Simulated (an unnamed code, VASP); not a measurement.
Ga8Sb5P3: VASP beside the unnamed code

```
Ga Sb P
1.0
    -0.00865    5.87032    5.87032
     5.86167    0.00000    5.86167
     5.86167    5.86167    0.00000
Ga Sb P
8 5 3
Direct
  0.00172 0.99943 0.99943
  0.97581 0.00714 0.50853
  0.97581 0.50853 0.00714
  0.97581 0.50853 0.50853
  0.51603 0.98573 0.98573
  0.51603 0.98573 0.51251
  0.51603 0.51251 0.98573
  0.51757 0.49414 0.49414
  0.12694 0.12544 0.12544
  0.12694 0.12544 0.62218
  0.12694 0.62218 0.12544
  0.12424 0.62525 0.62525
  0.62589 0.12470 0.12470
  0.62476 0.12372 0.62576
  0.62476 0.62576 0.12372
  0.62476 0.62576 0.62576
```

Alike in both runs: task single point; functional PBEsol; k mesh 3 × 3 × 3; occupations gaussian, width 0.1 eV; no spin polarisation.

```csv
,VASP,unnamed code
version,VASP 6.6.1,unnamed code
potentials or method,"VASP PAW PBE potentials, release 64 (Ga_d, Sb, P)","scalar-relativistic, plane waves, PAW"
plane-wave cutoff (eV),500,420
valence electrons in the cell,144,194
```

The unnamed code gave:

```
gap on the k mesh at the Fermi level (eV) : none
pressure (GPa)                            : 0.1
rms of the force components (eV/Å)        : 0.014
```

Problem. What did VASP give for the same quantities?

Solution. gap on the k mesh at the Fermi level (eV): none; pressure (GPa): 0.1; rms of the force components (eV/Å): 0.018.

VASP's potentials were made for PBE, not for PBEsol. Atom by atom the forces differ by 0.006 eV/Å (rms over components). A gap of «none» marks a metal or a gap that the smearing closes. The functional is the same, so the differences come from potentials, cutoffs and numerics. VASP's potentials hold 144 valence electrons a cell and the unnamed code's 194, so a difference there can come from the potentials and not from the codes.

Spin-orbit coupling is off throughout.

Time and hardware:

|  | VASP | unnamed code |
| --- | --- | --- |
| wall time | not given | 12 s |
| run on | 1 core | 4 threads |
| processor | virtual AMD Turin | Arm Neoverse V2 |
| launch command | `mpirun -np 1 vasp_std > vasp.out` | `dft run input.yaml --threads 4 --pin off --max-ram 10240MiB --backend cpu --events-out ev --progress --plain --runs-dir out` |

Each time is that of a single run on a shared host, so it is rough. A run may also have computed things that aren't shown. The unnamed code was a development build. These times show the scale of the cost.
